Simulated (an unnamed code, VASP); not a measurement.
**One calculation of Al, two programs**

File INCAR:

```
SYSTEM = Al
  PREC = Accurate
  ENCUT = 520
  EDIFF = 1E-6
  ISMEAR = 0
  SIGMA = 0.15
  LREAL = .FALSE.
  LASPH = .TRUE.
  NELM = 60
  ALGO = Fast
  ISIF = 2
  LWAVE = .FALSE.
  LCHARG = .FALSE.
  GGA = PS
  NBANDS = 22
```

The input KPOINTS:

```
Automatic mesh
0
G
  14 14 14
  0 0 0
```

Contents of POSCAR:

```
Al
1.0
    3.2128780077     -3.2128780077     -3.2128780077
   -3.2128780077      3.2128780077     -3.2128780077
    3.2128780077      3.2128780077      3.2128780077
Al
8
Direct
    0.4937750515      0.4937750515      0.0000000000
    0.5000000000      0.0000000000      0.0000000000
    0.0000000000      0.5000000000      0.0000000000
    0.0000000000      0.0000000000      0.0000000000
    0.5000000000      0.5000000000      0.5000000000
    0.5000000000      0.0000000000      0.5000000000
    0.0000000000      0.5000000000      0.5000000000
    0.0000000000      0.0000000000      0.5000000000
```

Input for the unnamed code:

```yaml
crystal:
  lattice:
    - [3.2128780077, -3.2128780077, -3.2128780077]
    - [-3.2128780077, 3.2128780077, -3.2128780077]
    - [3.2128780077, 3.2128780077, 3.2128780077]
  atoms:
    - { symbol: Al, position: [0.4937750515, 0.4937750515, 0.0] }
    - { symbol: Al, position: [0.5, 0.0, 0.0] }
    - { symbol: Al, position: [0.0, 0.5, 0.0] }
    - { symbol: Al, position: [0.0, 0.0, 0.0] }
    - { symbol: Al, position: [0.5, 0.5, 0.5] }
    - { symbol: Al, position: [0.5, 0.0, 0.5] }
    - { symbol: Al, position: [0.0, 0.5, 0.5] }
    - { symbol: Al, position: [0.0, 0.0, 0.5] }
basis:
  ecutwfc: 420
kpoints:
  mp_grid: { grid: [14, 14, 14] }
hamiltonian:
  xc: pbesol
scf:
  occupations: { method: gaussian, width: 0.15 }
output:
  forces: true
  stress: true
  eigenvalues: true
```

Alike in both runs: task single point; functional PBEsol; k mesh 14 × 14 × 14; occupations gaussian, width 0.15 eV; no spin polarisation.

|  | VASP | unnamed code |
| --- | --- | --- |
| version | VASP 6.6.1 | unnamed code |
| potentials or method | VASP PAW PBE potentials, release 64 (Al) | scalar-relativistic, plane waves, PAW |
| plane-wave cutoff (eV) | 520 | 420 |
| valence electrons in the cell | 24 | 24 |

```tsv
	VASP	unnamed code	unnamed code less VASP
gap on the k mesh at the Fermi level (eV)	none	none	-
pressure (GPa)	0.0	0.0	-0.06
rms of the force components (eV/Å)	0.050	0.050	-0.0003
```

VASP's potentials were made for PBE, not for PBEsol. Atom by atom the forces differ by 0.000 eV/Å (rms over components). A gap of «none» marks a metal or a gap that the smearing closes.

Cost of the runs:

- unnamed code: 48 s of wall time on 1 thread of an Arm Neoverse V1, started by `dft run input.yaml --threads 1 --pin off --max-ram 2560MiB --backend cpu --events-out ev --progress --plain --runs-dir out`.

Each run was timed once on a shared host, so it is rough. A run may also have computed things that aren't shown. The unnamed code was a development build. These times show the scale of the cost.
